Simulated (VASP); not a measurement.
# CoSi (rocksalt type) (Fm-3m) in VASP: a series of runs

The runs below take CoSi (rocksalt type) through relaxation of cell and atoms, with PBE.

Everything below comes from runs of VASP 6.6.1. Logs are shortened: lines on timing, memory, paths and dates and some standing lists are left out, and cuts for length are marked.

## (1) The cell of the first run

It takes space group Fm-3m (No. 225, cubic). Conventional cell: a = 4.663 Å, b = 4.663 Å, c = 4.663 Å, α = 90.00°, β = 90.00°, γ = 90.00°. Within 3.1 Å of Co (site symmetry m-3m) lie 6 Si at 2.33 Å. Within 3.1 Å of Si (site symmetry m-3m) lie 6 Co at 2.33 Å.

## (2) Relaxation of cell and atoms, PBE, target pressure -0.00054 GPa, at which the enthalpy is minimised

INCAR reads:

```
ALGO = Normal ; EDIFF = 1E-6
EDIFFG = -0.005 ; ENCUT = 600
GGA = PE ; IBRION = 2
ISIF = 3 ; ISMEAR = -1
LASPH = True ; LCHARG = False
LREAL = False ; LWAVE = False
NELM = 80 ; NSW = 60
PREC = Accurate ; PSTRESS = -0.0054
SIGMA = 0.05
```

KPOINTS reads:

```
k-points
0
Gamma
  14 14 14
```

POSCAR reads:

```
CoSi
1.0
    0.0000000000      2.3313245302      2.3313245302
    2.3313245302      0.0000000000      2.3313245302
    2.3313245302      2.3313245302      0.0000000000
Co Si
1 1
Direct
    0.0000000000      0.0000000000      0.0000000000
    0.5000000000      0.5000000000      0.5000000000
```

Potentials or basis: VASP PAW PBE potentials, release 64 (Co, Si).

Started as:

```console
$ cat potpaw_PBE.64/Co/POTCAR potpaw_PBE.64/Si/POTCAR > POTCAR
$ mpirun -np 1 vasp_std > vasp.out
```

OUTCAR:

```text
EDIFF = 1E-6
   EDIFFG = -0.005
   ENCUT = 600
   GGA = PE
   IBRION = 2
   ISIF = 3
   ISMEAR = -1
   LASPH = True
   LREAL = False
   NELM = 80
   NSW = 60
   PREC = Accurate
   PSTRESS = -0.0054

 ion  position               nearest neighbor table
   1  0.000  0.000  0.000-   2 2.33   2 2.33   2 2.33   2 2.33   2 2.33   2 2.33
   2  0.500  0.500  0.500-   1 2.33   1 2.33   1 2.33   1 2.33   1 2.33   1 2.33

  LATTYP: Found a face centered cubic cell.
 ALAT       =     4.6626490604

  Lattice vectors:

 A1 = (   0.0000000000,   2.3313245302,   2.3313245302)
 A2 = (   2.3313245302,   0.0000000000,   2.3313245302)
 A3 = (   2.3313245302,   2.3313245302,   0.0000000000)

Analysis of symmetry for initial positions (statically):
=====================================================================
 Subroutine PRICEL returns:
 Original cell was already a primitive cell.

 Routine SETGRP: Setting up the symmetry group for a
 face centered cubic supercell.

 Subroutine GETGRP returns: Found 48 space group operations
 (whereof 48 operations were pure point group operations)
 out of a pool of 48 trial point group operations.

The static configuration has the point symmetry O_h .

Analysis of symmetry for dynamics (positions and initial velocities):
=====================================================================
 Subroutine PRICEL returns:
 Original cell was already a primitive cell.

 Routine SETGRP: Setting up the symmetry group for a
 face centered cubic supercell.

 Subroutine GETGRP returns: Found 48 space group operations
 (whereof 48 operations were pure point group operations)
 out of a pool of 48 trial point group operations.

The dynamic configuration has the point symmetry O_h .

 Subroutine INISYM returns: Found 48 space group operations
 (whereof 48 operations are pure point group operations),
 and found     1 'primitive' translations

----------------------------------------------------------------------------------------

                                     Primitive cell

  volume of cell :      25.3418

  direct lattice vectors                    reciprocal lattice vectors
     0.000000000  2.331324530  2.331324530    -0.214470355  0.214470355  0.214470355
     2.331324530  0.000000000  2.331324530     0.214470355 -0.214470355  0.214470355
     2.331324530  2.331324530  0.000000000     0.214470355  0.214470355 -0.214470355

  length of vectors
     3.296990769  3.296990769  3.296990769     0.371473552  0.371473552  0.371473552

  position of ions in fractional coordinates (direct lattice)
     0.000000000  0.000000000  0.000000000
     0.500000000  0.500000000  0.500000000

  ion indices of the primitive-cell ions
   primitive index   ion index
                 1           1
                 2           2

----------------------------------------------------------------------------------------

 KPOINTS: k-points

Automatic generation of k-mesh.
 Grid dimensions read from file:
 generate k-points for:   14   14   14

 Generating k-lattice:

  Cartesian coordinates                     Fractional coordinates (reciprocal lattice)
    -0.015319311  0.015319311  0.015319311     0.071428571  0.000000000  0.000000000
     0.015319311 -0.015319311  0.015319311     0.000000000  0.071428571  0.000000000
     0.015319311  0.015319311 -0.015319311     0.000000000  0.000000000  0.071428571

  Length of vectors
     0.026533825  0.026533825  0.026533825

  Shift w.r.t. Gamma in fractional coordinates (k-lattice)
     0.000000000  0.000000000  0.000000000

 Subroutine IBZKPT returns following result:
 ===========================================

 Found    104 irreducible k-points:

 Following reciprocal coordinates:
            Coordinates               Weight
  0.000000  0.000000  0.000000      1.000000
  0.071429  0.000000  0.000000      8.000000
  0.142857  0.000000  0.000000      8.000000
  0.214286  0.000000  0.000000      8.000000
  0.285714  0.000000  0.000000      8.000000
  0.357143  0.000000  0.000000      8.000000
[... 16 lines left out ...]
  0.214286  0.142857  0.000000     24.000000
  0.285714  0.142857  0.000000     24.000000
 [... further k-points ...]
   k-points           NKPTS =    104   k-points in BZ     NKDIM =    104   number of bands    NBANDS=     10
   number of dos      NEDOS =    301   number of ions     NIONS =      2
   total plane-waves  NPLWV =  21952
   dimension x,y,z NGX =    28 NGY =   28 NGZ =   28
   dimension x,y,z NGXF=    56 NGYF=   56 NGZF=   56
   ions per type =               1   1
   NGX,Y,Z   is equivalent  to a cutoff of  14.12, 14.12, 14.12 a.u.
   NGXF,Y,Z  is equivalent  to a cutoff of  28.24, 28.24, 28.24 a.u.
 SYSTEM =  unknown system
   PREC   = accura    normal or accurate (medium, high low for compatibility)
   ISTART =      0    job   : 0-new  1-cont  2-samecut
   ICHARG =      2    charge: 1-file 2-atom 10-const
   ISPIN  =      1    spin polarized calculation?
   LNONCOLLINEAR =      F non collinear calculations
   LSORBIT =      F    spin-orbit coupling
   LASPH  =      T    aspherical Exc in radial PAW
   ENCUT  =  600.0 eV  44.10 Ry    6.64 a.u.   6.58  6.58  6.58*2*pi/ulx,y,z
   NELM   =     80;   NELMIN=  2; NELMDL= -5     # of ELM steps
   EDIFF  = 0.1E-05   stopping-criterion for ELM
   LREAL  =      F    real-space projection
   EDIFFG = -.5E-02   stopping-criterion for IOM
   NSW    =     60    number of steps for IOM
   IBRION =      2    ionic relax: 0-MD 1-quasi-New 2-CG
   NFREE  =      1    steps in history (QN), initial steepest desc. (CG)
   ISIF   =      3    stress and relaxation
   ISYM   =      2    0-nonsym 1-usesym 2-fastsym
   POTIM  = 0.5000    time-step for ionic-motion
   TEBEG  =    0.0;   TEEND  =   0.0 temperature during run
   PSTRESS=   -0.0 pullay stress
   NELECT =      13.0000    total number of electrons
   NUPDOWN=      -1.0000    fix difference up-down
   EMIN   =  10.00;   EMAX   =-10.00  energy-range for DOS
   EFERMI =   0.00;   METHOD = LEGACY
   ISMEAR =    -1;   SIGMA  =   0.05  broadening in eV -4-tet -1-fermi 0-gaus
   EFERMI_NEDOS =   21; number of points for ismear=-14 and -15
   IALGO  =     38    algorithm
   IMIX   =      4    mixing-type and parameters
     AMIX     =   0.40;   BMIX     =  1.00
     AMIX_MAG =   1.60;   BMIX_MAG =  1.00
  volume/ion in A,a.u.               =      12.67        85.51
  Fermi-wavevector in a.u.,A,eV,Ry     =   1.310519  2.476521 23.367451  1.717459
  Thomas-Fermi vector in A             =   2.441043
   LORBIT       =      0    0 simple, 1 ext, 2 COOP (PROOUT), +10 PAW based schemes
   GGA     = PE    functional components
   LHFCALC =     F    Hartree Fock is set to
   AEXX    =    0.0000 exact exchange contribution
   IVDW    =     0    specifies the selected vdW correction
   LEPSILON=     F    determine dielectric tensor
   LRPA    =     F    only Hartree local field effects (RPA)
 conjugate gradient relaxation of ions
 non-spin polarized calculation
  energy-cutoff  :      600.00
  volume of cell :       25.34
 maximum number of plane-waves:       877
   NGX = 13   NGY = 13   NGZ = 13

 number of electron      12.9999997 magnetization

 Free energy of the ion-electron system (eV)
  ---------------------------------------------------
  ext. energy  EPLUGINS =         0.00000000
  ---------------------------------------------------
  free energy    TOTEN  =       -12.28838314 eV

  energy without entropy =      -12.27651129  energy(sigma->0) =      -12.28244721

 E-fermi :   9.8101     XC(G=0): -12.0325

 val. band max:        9.7994271678   @ k =   0.4286   0.1429   0.0000
 cond. band min:       9.8287963531   @ k =  -0.3571   0.0714   0.0000
 fundamental gap:      0.0293691853
 Fermi energy:         9.8101322822

 k-point     1 :       0.0000    0.0000    0.0000
  band No.  band energies     occupation
      1      -2.3584      2.00000
      2       7.9131      2.00000
      3       7.9131      2.00000
      4       7.9131      2.00000
      5       7.9991      2.00000
      6       7.9991      2.00000
      7      14.2016      0.00000
      8      14.2016      0.00000
      9      14.2016      0.00000
     10      20.5531      0.00000

 k-point     2 :       0.0714    0.0000    0.0000
  band No.  band energies     occupation
      1      -2.2544      2.00000
      2       7.8352      2.00000
      3       7.8996      2.00000
      4       7.8996      2.00000
      5       7.9868      2.00000
      6       7.9868      2.00000
      7      13.7298      0.00000
      8      14.2794      0.00000
      9      14.2794      0.00000
     10      19.9066      0.00000

 k-point     3 :       0.1429    0.0000    0.0000
  band No.  band energies     occupation
      1      -1.9444      2.00000
      2       7.5812      2.00000
      3       7.7322      2.00000
      4       7.7322      2.00000
      5       8.0950      2.00000
      6       8.0950      2.00000
      7      12.6321      0.00000
      8      14.4891      0.00000
      9      14.4891      0.00000
     10      19.1041      0.00000

 k-point     4 :       0.2143    0.0000    0.0000
  band No.  band energies     occupation
      1      -1.4341      2.00000
      2       7.0837      2.00000
      3       7.4948      2.00000
      4       7.4948      2.00000
      5       8.2768      2.00000
      6       8.2768      2.00000
      7      11.4379      0.00000
      8      14.7805      0.00000
      9      14.7805      0.00000
     10      18.3734      0.00000
[... 222 lines left out ...]
 k-point    22 :       0.1429    0.1429    0.0000
  band No.  band energies     occupation
      1      -1.8105      2.00000
      2       7.4371      2.00000
      3       7.6848      2.00000
      4       7.9608      2.00000
      5       7.9608      2.00000
      6       8.0816      2.00000
      7      13.4559      0.00000
      8      13.4559      0.00000
      9      14.0636      0.00000
     10      18.6754      0.00000

 k-point    23 :       0.2143    0.1429    0.0000
  band No.  band energies     occupation
      1      -1.4410      2.00000
      2       7.1352      2.00000
      3       7.4806      2.00000
      4       7.8517      2.00000
      5       8.0575      2.00000
      6       8.2385      2.00000
      7      12.4713      0.00000
      8      13.2082      0.00000
      9      14.5067      0.00000
     10      18.3705      0.00000

 k-point    24 :       0.2857    0.1429    0.0000
  band No.  band energies     occupation
      1      -0.8791      2.00000
      2       6.6928      2.00000
      3       7.1656      2.00000
      4       7.6346      2.00000
      5       8.2331      2.00000
      6       8.4722      2.00000
      7      11.2878      0.00000
      8      13.1316      0.00000
      9      14.9234      0.00000
     10      17.2970      0.00000

 [... further k-points ...]
[... 5 lines left out ...]
  --------------------------------------------------------------------------------------
  -------------------------------------------------------------------------------------
  Total       -0.0052419     -0.0052419     -0.0052419     -0.0000000      0.0000000     -0.0000000
  in kB       -0.3314087     -0.3314087     -0.3314087     -0.0000000      0.0000000     -0.0000000
  external PRESSURE =      -0.3260087 kB  Pullay stress =      -0.0054000 kB

 VOLUME and BASIS-vectors are now :
 -----------------------------------------------------------------------------
  energy-cutoff  :      600.00
  volume of cell :       25.34
      direct lattice vectors                 reciprocal lattice vectors
     0.000000000  2.331324530  2.331324530    -0.214470355  0.214470355  0.214470355
     2.331324530  0.000000000  2.331324530     0.214470355 -0.214470355  0.214470355
     2.331324530  2.331324530  0.000000000     0.214470355  0.214470355 -0.214470355

 POSITION                                       TOTAL-FORCE (eV/Angst)
 -----------------------------------------------------------------------------------
      0.00000      0.00000      0.00000         0.000000      0.000000     -0.000000
      2.33132      2.33132      2.33132        -0.000000     -0.000000      0.000000
 -----------------------------------------------------------------------------------
    total drift:                               -0.000000      0.000000      0.000000

  FREE ENERGIE OF THE ION-ELECTRON SYSTEM (eV)
  ---------------------------------------------------
  free  energy   TOTEN  =       -12.2883831410 eV

  energy  without entropy=      -12.2765112886  energy(sigma->0) =      -12.28244721

  enthalpy is  TOTEN    =       -12.2884685535 eV   P V=       -0.0000854125

 reached required accuracy - stopping structural energy minimisation
```

Run time: 53 s. Hardware: 1 thread of AMD EPYC 7R13, shared host; peak memory 0.16 GiB.

What came out:

| Property | Result |
| --- | --- |
| Free energy | -12.2884 eV |
| Pressure after relaxing | 0.0 GPa |
| Band gap on the k mesh | zero (an odd number of electrons rules out a gap without spin polarisation) |

Final structure:
```
Co Si
1.0
     0.00000    2.33132    2.33132
     2.33132    0.00000    2.33132
     2.33132    2.33132    0.00000
Co Si
1 1
Direct
  0.00000 0.00000 0.00000
  0.50000 0.50000 0.50000
```

Caveat: the relaxation stopped at its first step, so nothing moved; the cell is relaxed towards a set pressure, so the run minimises the enthalpy, not the energy; the run has no spin polarisation. Spin polarisation is off, so any magnetic state and its effect on volume and gap are missing.

## (3) Relaxation of cell and atoms, PBE

This run uses another cell than the first one, of 12.05 Å³/atom.

INCAR reads:

```
SYSTEM = CoSi
PREC = Accurate
ENCUT = 600
EDIFF = 1E-6
ISMEAR = -1
SIGMA = 0.05
LREAL = .FALSE.
LASPH = .TRUE.
NELM = 100
ALGO = Normal
ISIF = 3
LWAVE = .FALSE.
LCHARG = .FALSE.
GGA = PE
IBRION = 2
NSW = 60
EDIFFG = -0.005
```

KPOINTS reads:

```
Automatic mesh
0
G
  15 15 15
  0 0 0
```

POSCAR reads:

```
CoSi
1.0
    0.0000000000      2.2923918786      2.2923918786
    2.2923918786      0.0000000000      2.2923918786
    2.2923918786      2.2923918786      0.0000000000
Co Si
1 1
Direct
    0.0000000000      0.0000000000      0.0000000000
    0.5000000000      0.5000000000      0.5000000000
```

Potentials or basis: VASP PAW PBE potentials, release 64 (Co, Si).

Started as:

```console
$ cat potpaw_PBE.64/Co/POTCAR potpaw_PBE.64/Si/POTCAR > POTCAR
$ mpirun -np 1 vasp_std > vasp.out
```

Wall time 4.2 min (1 thread of AMD EPYC 7R13, shared host); peak memory 0.17 GiB.

Results (log left out):

```yaml
Free_energy: -12.2880 eV
Relaxed_volume: 12.67 Å³/atom
Relaxed_cell: a = 3.296 Å, b = 3.296 Å, c = 3.296 Å, α = 60.00°, β = 60.00°, γ = 60.00°
Space_group_after_relaxing_to_0.1_Å: Fm-3m (No. 225)
Energy_gained_by_relaxing: 16.7 meV/atom
Ionic_steps: 6
Pressure_after_relaxing: 0.0 GPa
Band_gap_on_the_k_mesh: zero (an odd number of electrons rules out a gap without spin polarisation)
```

The path:
```csv
step,energy change (eV),largest force (eV/Å),pressure (GPa),volume (Å³)
1,0.0000,0.0000,9.08,24.09
2,-0.0063,0.0000,-6.87,26.55
3,-0.0335,0.0000,0.19,25.34
4,-0.0335,0.0000,-0.20,25.37
5,-0.0335,0.0000,0.08,25.32
6,-0.0335,0.0000,0.04,25.33
```

Final structure:
```yaml
crystal:
  lattice:
    - [0.00000, 2.33097, 2.33097]
    - [2.33097, 0.00000, 2.33097]
    - [2.33097, 2.33097, 0.00000]
  atoms:
    - { symbol: Co, position: [0.00000, 0.00000, 0.00000] }
    - { symbol: Si, position: [0.50000, 0.50000, 0.50000] }
```

Levels at points of the mesh, in eV from the Fermi level:
```
           k point  band 2  band 3  band 4  band 5  band 6  band 7  band 8  band 9  band 10
(0.00, 0.00, 0.00)   -1.90   -1.90   -1.90   -1.81   -1.81    4.39    4.39    4.39    10.74
```

Caveat: the run has no spin polarisation. Spin polarisation is off, so any magnetic state and its effect on volume and gap are missing.
